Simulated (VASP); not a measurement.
# TaMoSeS3 (an interface model) in VASP: single point with PBEsol+D3(BJ)

Aim: the single point of TaMoSeS3 (an interface model) with PBEsol+D3(BJ).

Program: VASP 6.6.1. These are calculated values, not measurements. Logs are shortened: lines on timing, memory, paths and dates and some standing lists are left out, and cuts for length are marked.

## Step 1: The cell of the first run

The cell holds layers of an interface, 6 atoms: a = 3.274 Å, b = 3.274 Å, c = 24.520 Å, α = 90.00°, β = 90.00°, γ = 120.00°.

## Step 2: Single point, PBEsol+D3(BJ)

Input file INCAR:

```
ALGO = Normal ; DIPOL = 0.5 0.5 0.499
EDIFF = 1E-6 ; ENCUT = 400
GGA = PS ; GGA_COMPAT = F
IDIPOL = 3 ; ISIF = 2
ISMEAR = 0 ; IVDW = 12
LASPH = T ; LCHARG = F
LDIPOL = T ; LREAL = F
LWAVE = F ; NBANDS = 34
NELM = 120 ; NELMDL = -8
PREC = Accurate ; SIGMA = 0.04
```

Input file KPOINTS:

```
k-points
0
Gamma
  12 12 1
```

Input file POSCAR:

```
TaMoSeS3
1.0
    3.2742289422      0.0000000000      0.0000000000
   -1.6371144711      2.8355654418      0.0000000000
    0.0000000000      0.0000000000     24.5200000000
S Ta Mo Se
3 1 1 1
Direct
    0.6666666667      0.3333333333      0.3157791874
    0.6666666667      0.3333333333      0.4431389440
    0.3333333333      0.6666666667      0.5546519587
    0.3333333333      0.6666666667      0.3796027685
    0.6666666667      0.3333333333      0.6155397676
    0.3333333333      0.6666666667      0.6835385972
```

Potentials or basis: VASP PAW PBE potentials, release 64 (S, Ta_pv, Mo_sv, Se).

The run is started by

```
$ cat potpaw_PBE.64/S/POTCAR potpaw_PBE.64/Ta_pv/POTCAR potpaw_PBE.64/Mo_sv/POTCAR potpaw_PBE.64/Se/POTCAR > POTCAR
$ mpirun -np 1 vasp_std > vasp.out
```

OUTCAR:

```text
EDIFF = 1E-6
   ENCUT = 400
   GGA = PS
   ISIF = 2
   ISMEAR = 0
   IVDW = 12
   LASPH = T
   LREAL = F
   NELM = 120
   NELMDL = -8
   PREC = Accurate
 IVDW          = 12

 ion  position               nearest neighbor table
   1  0.667  0.333  0.316-   4 2.45   4 2.45   4 2.45
   2  0.667  0.333  0.443-   4 2.45   4 2.45   4 2.45
   3  0.333  0.667  0.555-   5 2.41   5 2.41   5 2.41
   4  0.333  0.667  0.380-   2 2.45   2 2.45   2 2.45   1 2.45   1 2.45   1 2.45
   5  0.667  0.333  0.616-   3 2.41   3 2.41   3 2.41   6 2.52   6 2.52   6 2.52
   6  0.333  0.667  0.684-   5 2.52   5 2.52   5 2.52

  LATTYP: Found a hexagonal cell.
 ALAT       =     3.2742289422
 C/A-ratio  =     7.4887860418

  Lattice vectors:

 A1 = (   3.2742289422,   0.0000000000,   0.0000000000)
 A2 = (  -1.6371144711,   2.8355654418,   0.0000000000)
 A3 = (   0.0000000000,   0.0000000000,  24.5200000000)

Analysis of symmetry for initial positions (statically):
=====================================================================
 Subroutine PRICEL returns:
 Original cell was already a primitive cell.

 Routine SETGRP: Setting up the symmetry group for a
 hexagonal supercell.

 Subroutine GETGRP returns: Found  6 space group operations
 (whereof  6 operations were pure point group operations)
 out of a pool of 24 trial point group operations.

The static configuration has the point symmetry C_3v.

Analysis of symmetry for dynamics (positions and initial velocities):
=====================================================================
 Subroutine PRICEL returns:
 Original cell was already a primitive cell.

 Routine SETGRP: Setting up the symmetry group for a
 hexagonal supercell.

 Subroutine GETGRP returns: Found  6 space group operations
 (whereof  6 operations were pure point group operations)
 out of a pool of 24 trial point group operations.

The dynamic configuration has the point symmetry C_3v.

 Subroutine INISYM returns: Found  6 space group operations
 (whereof  6 operations are pure point group operations),
 and found     1 'primitive' translations

----------------------------------------------------------------------------------------

                                     Primitive cell

  volume of cell :     227.6508

  direct lattice vectors                    reciprocal lattice vectors
     3.274228942  0.000000000  0.000000000     0.305415418  0.176331674  0.000000000
    -1.637114471  2.835565442  0.000000000     0.000000000  0.352663347  0.000000000
     0.000000000  0.000000000 24.520000000     0.000000000  0.000000000  0.040783034

  length of vectors
     3.274228942  3.274228942 24.520000000     0.352663347  0.352663347  0.040783034

  position of ions in fractional coordinates (direct lattice)
     0.666666667  0.333333333  0.315779187
     0.666666667  0.333333333  0.443138944
     0.333333333  0.666666667  0.554651959
     0.333333333  0.666666667  0.379602768
     0.666666667  0.333333333  0.615539768
     0.333333333  0.666666667  0.683538597

  ion indices of the primitive-cell ions
   primitive index   ion index
                 1           1
                 2           2
                 3           3
                 4           4
                 5           5
                 6           6

----------------------------------------------------------------------------------------

 KPOINTS: k-points

Automatic generation of k-mesh.
 Grid dimensions read from file:
 generate k-points for:   12   12    1

 Generating k-lattice:

  Cartesian coordinates                     Fractional coordinates (reciprocal lattice)
     0.025451285  0.014694306  0.000000000     0.083333333  0.000000000  0.000000000
     0.000000000  0.029388612  0.000000000     0.000000000  0.083333333  0.000000000
     0.000000000  0.000000000  0.040783034     0.000000000  0.000000000  1.000000000

  Length of vectors
     0.029388612  0.029388612  0.040783034

  Shift w.r.t. Gamma in fractional coordinates (k-lattice)
     0.000000000  0.000000000  0.000000000

 Subroutine IBZKPT returns following result:
 ===========================================

 Found     19 irreducible k-points:

 Following reciprocal coordinates:
            Coordinates               Weight
  0.000000  0.000000  0.000000      1.000000
  0.083333 -0.000000  0.000000      6.000000
  0.166667 -0.000000  0.000000      6.000000
  0.250000  0.000000  0.000000      6.000000
  0.333333 -0.000000  0.000000      6.000000
  0.416667  0.000000  0.000000      6.000000
[... 11 lines left out ...]
  0.333333  0.250000  0.000000     12.000000
  0.333333  0.333333  0.000000      2.000000
   k-points           NKPTS =     19   k-points in BZ     NKDIM =     19   number of bands    NBANDS=     34
   number of dos      NEDOS =    301   number of ions     NIONS =      6
   total plane-waves  NPLWV =  92160
   dimension x,y,z NGX =    24 NGY =   24 NGZ =  160
   dimension x,y,z NGXF=    48 NGYF=   48 NGZF=  320
   ions per type =               3   1   1   1
   NGX,Y,Z   is equivalent  to a cutoff of  12.19, 12.19, 10.85 a.u.
   NGXF,Y,Z  is equivalent  to a cutoff of  24.37, 24.37, 21.70 a.u.
 SYSTEM =  unknown system
   PREC   = accura    normal or accurate (medium, high low for compatibility)
   ISTART =      0    job   : 0-new  1-cont  2-samecut
   ICHARG =      2    charge: 1-file 2-atom 10-const
   ISPIN  =      1    spin polarized calculation?
   LNONCOLLINEAR =      F non collinear calculations
   LSORBIT =      F    spin-orbit coupling
   LASPH  =      T    aspherical Exc in radial PAW
   ENCUT  =  400.0 eV  29.40 Ry    5.42 a.u.   5.34  5.34 39.99*2*pi/ulx,y,z
   NELM   =    120;   NELMIN=  2; NELMDL= -8     # of ELM steps
   EDIFF  = 0.1E-05   stopping-criterion for ELM
   LREAL  =      F    real-space projection
[... 7 lines left out ...]
   TEBEG  =    0.0;   TEEND  =   0.0 temperature during run
   PSTRESS=    0.0 pullay stress
   NELECT =      49.0000    total number of electrons
   NUPDOWN=      -1.0000    fix difference up-down
   EMIN   =  10.00;   EMAX   =-10.00  energy-range for DOS
   EFERMI =   0.00;   METHOD = LEGACY
   ISMEAR =     0;   SIGMA  =   0.04  broadening in eV -4-tet -1-fermi 0-gaus
   EFERMI_NEDOS =   21; number of points for ismear=-14 and -15
   IALGO  =     38    algorithm
   IMIX   =      4    mixing-type and parameters
     AMIX     =   0.40;   BMIX     =  1.00
     AMIX_MAG =   1.60;   BMIX_MAG =  1.00
  volume/ion in A,a.u.               =      37.94       256.04
  Fermi-wavevector in a.u.,A,eV,Ry     =   0.981109  1.854027 13.096618  0.962574
  Thomas-Fermi vector in A             =   2.112090
   LORBIT       =      0    0 simple, 1 ext, 2 COOP (PROOUT), +10 PAW based schemes
   GGA     = PS    functional components
   LHFCALC =     F    Hartree Fock is set to
   AEXX    =    0.0000 exact exchange contribution
   IVDW    =    12    specifies the selected vdW correction
   LEPSILON=     F    determine dielectric tensor
   LRPA    =     F    only Hartree local field effects (RPA)
 non-spin polarized calculation
 Gauss-broadening in eV      SIGMA  =   0.04
  energy-cutoff  :      400.00
  volume of cell :      227.65
 maximum number of plane-waves:      4219
 NGX is ok and might be reduce to    24
   NGX = 11   NGY = 11   NGZ = 79

 dipolmoment           0.000000      0.000000      0.711740 electrons x Angstroem

 number of electron      48.9999998 magnetization

 dipolmoment           0.000000      0.000000     -0.050901 electrons x Angstroem

 Free energy of the ion-electron system (eV)
  ---------------------------------------------------
  ext. energy  EPLUGINS =         0.00000000
  ---------------------------------------------------
  free energy    TOTEN  =       -47.03938132 eV

  energy without entropy =      -47.03801439  energy(sigma->0) =      -47.03869785

 E-fermi :   0.1165     XC(G=0):  -5.7952

 val. band max:        0.1014263744   @ k =   0.2500   0.0000   0.0000
 cond. band min:       0.1405650615   @ k =   0.0000   0.0000   0.0000
 fundamental gap:      0.0391386871
 Fermi energy:         0.1164807661

 k-point     1 :       0.0000    0.0000    0.0000
  band No.  band energies     occupation
      1     -61.0112      2.00000
      2     -35.1858      2.00000
      3     -35.0248      2.00000
      4     -35.0248      2.00000
      5     -34.1882      2.00000
      6     -34.0425      2.00000
[... 26 lines left out ...]
     33       3.6494      0.00000
     34       4.6817      0.00000

 k-point     2 :       0.0833   -0.0000    0.0000
  band No.  band energies     occupation
      1     -61.0094      2.00000
      2     -35.1817      2.00000
      3     -35.0444      2.00000
      4     -35.0292      2.00000
      5     -34.1833      2.00000
      6     -34.0678      2.00000
[... 26 lines left out ...]
     33       3.7871      0.00000
     34       4.8699      0.00000

 k-point     3 :       0.1667   -0.0000    0.0000
  band No.  band energies     occupation
      1     -61.0046      2.00000
      2     -35.1709      2.00000
      3     -35.0978      2.00000
      4     -35.0414      2.00000
      5     -34.1702      2.00000
      6     -34.1364      2.00000
[... 26 lines left out ...]
     33       4.3152      0.00000
     34       5.2778      0.00000
[... 519 lines left out ...]
 k-point    18 :       0.3333    0.2500    0.0000
  band No.  band energies     occupation
      1     -60.9823      2.00000
      2     -35.2630      2.00000
      3     -35.1734      2.00000
      4     -35.1210      2.00000
      5     -34.3459      2.00000
      6     -34.2336      2.00000
[... 26 lines left out ...]
     33       6.0819      0.00000
     34       6.5282      0.00000

 k-point    19 :       0.3333    0.3333    0.0000
  band No.  band energies     occupation
      1     -60.9814      2.00000
      2     -35.2429      2.00000
      3     -35.2055      2.00000
      4     -35.1190      2.00000
      5     -34.3189      2.00000
      6     -34.2759      2.00000
[... 26 lines left out ...]
     33       6.3239      0.00000
     34       6.4634      0.00000

------------------------ aborting loop because EDIFF is reached ----------------------------------------

 vacuum level on the upper side and lower side of the slab       (xc-potential included)        -0.906         0.053

 Edisp (eV)   -1.92516

 E8    (eV) :    -1.2735

  FORCE on cell =-STRESS in cart. coord.  units (eV):
  Direction    XX          YY          ZZ          XY          YZ          ZX
  --------------------------------------------------------------------------------------
  -------------------------------------------------------------------------------------
  Total      -3.05019    -3.05019     0.05097     0.00000     0.00000     0.00000
  in kB     -21.46688   -21.46688     0.35872     0.00000     0.00000     0.00000
  external pressure =      -14.19 kB  Pullay stress =        0.00 kB

 VOLUME and BASIS-vectors are now :
 -----------------------------------------------------------------------------
  energy-cutoff  :      400.00
  volume of cell :      227.65
      direct lattice vectors                 reciprocal lattice vectors
     3.274228942  0.000000000  0.000000000     0.305415418  0.176331674  0.000000000
    -1.637114471  2.835565442  0.000000000     0.000000000  0.352663347  0.000000000
     0.000000000  0.000000000 24.520000000     0.000000000  0.000000000  0.040783034

 POSITION                                       TOTAL-FORCE (eV/Angst)
 -----------------------------------------------------------------------------------
      1.63711      0.94519      7.74291        -0.000000      0.000000     -0.021999
      1.63711      0.94519     10.86577        -0.000000     -0.000000      0.017681
     -0.00000      1.89038     13.60007        -0.000000      0.000000      0.004371
     -0.00000      1.89038      9.30786        -0.000000     -0.000000     -0.007207
      1.63711      0.94519     15.09304         0.000000     -0.000000     -0.041900
     -0.00000      1.89038     16.76037        -0.000000      0.000000      0.049054
 -----------------------------------------------------------------------------------
    total drift:                               -0.000000      0.000000      0.000358

  FREE ENERGIE OF THE ION-ELECTRON SYSTEM (eV)
  ---------------------------------------------------
  free  energy   TOTEN  =       -48.9645406449 eV

  energy  without entropy=      -48.9631737093  energy(sigma->0) =      -48.96385718

 vacuum level on the upper side and lower side of the slab         4.700         5.683
```

Wall time 4 min (1 thread of Intel Xeon 8481C, shared host); peak memory 0.37 GiB.

Results:

```
Free energy                : -48.9645 eV
Largest force              : 0.049 eV/Å
Band gap on the k mesh     : zero (an odd number of electrons rules out a gap without spin polarisation)
Dispersion energy per atom : -0.321 eV
```

Forces in eV/Å, atoms in the order of the input:
```
S    0.000  0.000 -0.022
S    0.000  0.000  0.018
S    0.000  0.000  0.004
Ta   0.000  0.000 -0.007
Mo   0.000  0.000 -0.042
Se   0.000  0.000  0.049
```

Caveat: the PAW data sets were made with another functional, which shifts forces and pressure a little; spin-orbit coupling is left out, which moves the levels of the heavy elements; an odd number of electrons without spin polarisation forces a metal; a magnetic or distorted state may lie lower.

The gap in the log of VASP goes by the Fermi energy; the results here count the filled bands.